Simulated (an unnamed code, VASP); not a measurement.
**TiSe3 in VASP and in the unnamed code**

The input INCAR:

```
SYSTEM = TiSe3
PREC = Accurate
ENCUT = 600
EDIFF = 1E-6
ISMEAR = 0
SIGMA = 0.1
LREAL = .False.
LASPH = .True.
NELM = 150
ALGO = Normal
ISIF = 3
LWAVE = .False.
LCHARG = .False.
ISPIN = 2
MAGMOM = 1 0 0 0
LORBIT = 11
LMAXMIX = 4
GGA = PE
IBRION = 2
NSW = 90
EDIFFG = -0.04
```

File KPOINTS:

```
Automatic mesh
0
Gamma
  6 6 4
  0 0 0
```

POSCAR

```
TiSe3
1.0
    3.6833163400      0.0000000000      0.0000000000
    0.0000000000      3.6833163400      0.0000000000
    0.0000000000      0.0000000000      7.3893708600
Ti Se
1 3
Direct
    0.5000000000      0.5000000000      0.5000000000
    0.0000000000      0.0000000000      0.0000000000
    0.0000000000      0.0000000000      0.5000000000
    0.5000000000      0.5000000000      0.0000000000
```

Input for the unnamed code:

```yaml
crystal:
  lattice:
    - [3.68331634, 0.0, 0.0]
    - [0.0, 3.68331634, 0.0]
    - [0.0, 0.0, 7.38937086]
  atoms:
    - { symbol: Ti, position: [0.5, 0.5, 0.5], spin: 1.0 }
    - { symbol: Se, position: [0.0, 0.0, 0.0] }
    - { symbol: Se, position: [0.0, 0.0, 0.5] }
    - { symbol: Se, position: [0.5, 0.5, 0.0] }
basis:
  ecutwfc: 420
kpoints:
  mp_grid: { grid: [6, 6, 4] }
hamiltonian:
  xc: pbe
scf:
  occupations: { method: gaussian, width: 0.1 }
  lower_state_search: "off"
output:
  forces: true
  stress: true
  eigenvalues: true
  populations: true
magnetization:
  spin_polarized: true
relax:
  adjacent_minimum: "off"
  f_tol: 0.04
  max_steps: 70
  cell: { stress_tol: 0.4 }
```

Alike in both runs: task relaxation of cell and atoms; functional PBE; k mesh 6 × 6 × 4; occupations gaussian, width 0.1 eV; collinear spin.

|  | VASP | unnamed code |
| --- | --- | --- |
| version | VASP 6.6.1 | unnamed code |
| potentials or method | VASP PAW PBE potentials, release 64 (Ti_sv, Se) | scalar-relativistic, plane waves, PAW |
| plane-wave cutoff (eV) | 600 | 420 |
| valence electrons in the cell | 30 | 60 |

The unnamed code gave:

- gap on the k mesh at the Fermi level, each at its own relaxed structure (eV): none
- net moment per atom (μB): 0.46
- size of the moment on the site where the two differ most (μB): 1.41
- relaxed volume (Å³/atom): 21.16
- relaxed length of the cell vector where the two differ most in proportion (Å): 5.400

Problem. Estimate VASP's values.

Solution. gap on the k mesh at the Fermi level, each at its own relaxed structure (eV): none; net moment per atom (μB): 0.46; size of the moment on the site where the two differ most (μB): 1.43; relaxed volume (Å³/atom): 21.14; relaxed length of the cell vector where the two differ most in proportion (Å): 5.392.

Site moments also hang on the region over which each program counts them. A gap of «none» marks a metal or a gap that the smearing closes. VASP's potentials hold 30 valence electrons a cell and the unnamed code's 60, so a difference there can come from the potentials and not from the codes.

Noted on VASP's run: the volume moved by over 15 %.

How long it took:

- unnamed code: 6.2 min of wall time on 1 thread of an Intel Xeon at 2.5 GHz (Skylake/Cascade Lake), started by `dft run input.yaml --threads 1 --pin off --max-ram 2560MiB --backend cpu --events-out ev --progress --plain --runs-dir out`.

Each time is that of a single run on a host shared with other jobs, which can slow it. The unnamed code's time covers its whole relaxation, of 10 steps. The unnamed code was a development build. These times show the scale of the cost.
